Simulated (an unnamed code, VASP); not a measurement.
One calculation of Ag, two programs

```
Ag
1.0
    -6.00273    6.00273    0.00000
    -6.00273    0.00000    6.00273
     0.00000    6.00273    6.00273
Ag
27
Cartesian
  0.0000 0.0000 0.0000
  -2.0009 2.0009 0.0000
  -2.0009 0.0000 2.0009
  0.0000 2.0009 2.0009
  -4.0018 4.0018 0.0000
  -4.0018 2.0009 2.0009
  -2.0009 4.0018 2.0009
  -4.0018 0.0000 4.0018
  -2.0009 2.0009 4.0018
  0.0000 4.0018 4.0018
  -6.0027 4.0018 2.0009
  -4.0018 6.0027 2.0009
  -6.0027 2.0009 4.0018
  -4.0018 4.0018 4.0018
  -2.0009 6.0027 4.0018
  -4.0018 2.0009 6.0027
  -2.0009 4.0018 6.0027
  -8.0036 4.0018 4.0018
  -6.0027 6.0027 4.0018
  -4.0018 8.0036 4.0018
  -6.0027 4.0018 6.0027
  -4.0018 6.0027 6.0027
  -4.0018 4.0018 8.0036
  -8.0036 6.0027 6.0027
  -6.0027 8.0036 6.0027
  -6.0027 6.0027 8.0036
  -8.0036 8.0036 8.0036
```

Alike in both runs: task single point; functional LDA; k mesh 4 × 4 × 4; occupations gaussian, width 0.1 eV; no spin polarisation.

|  | VASP | unnamed code |
| --- | --- | --- |
| version | VASP 6.6.1 | unnamed code |
| potentials or method | VASP PAW LDA potentials, release 64 (Ag) | scalar-relativistic, plane waves, PAW |
| plane-wave cutoff (eV) | 520 | 420 |
| valence electrons in the cell | 297 | 513 |

VASP gave:

```
gap on the k mesh at the Fermi level (eV) : none
pressure (GPa)                            : 0.1
```

**Question.** Estimate the unnamed code's values.

**Answer.** gap on the k mesh at the Fermi level (eV): none; pressure (GPa): -0.1.

LDA's correlation is that of Perdew and Zunger in VASP and of Perdew and Wang (1992) in the unnamed code. A gap of «none» marks a metal or a gap that the smearing closes. VASP's potentials hold 297 valence electrons a cell and the unnamed code's 513, so a difference there can come from the potentials and not from the codes.

How long it took:

- unnamed code: 31 s of wall time on 4 threads of an Intel Xeon at 2.7 GHz, started by `dft run input.yaml --threads 4 --pin off --max-ram 8192MiB --backend cpu --events-out ev --progress --plain --runs-dir out`.

Each time is that of a single run on a shared host, so it is rough. A run may also have computed things that aren't shown. The unnamed code was a development build.
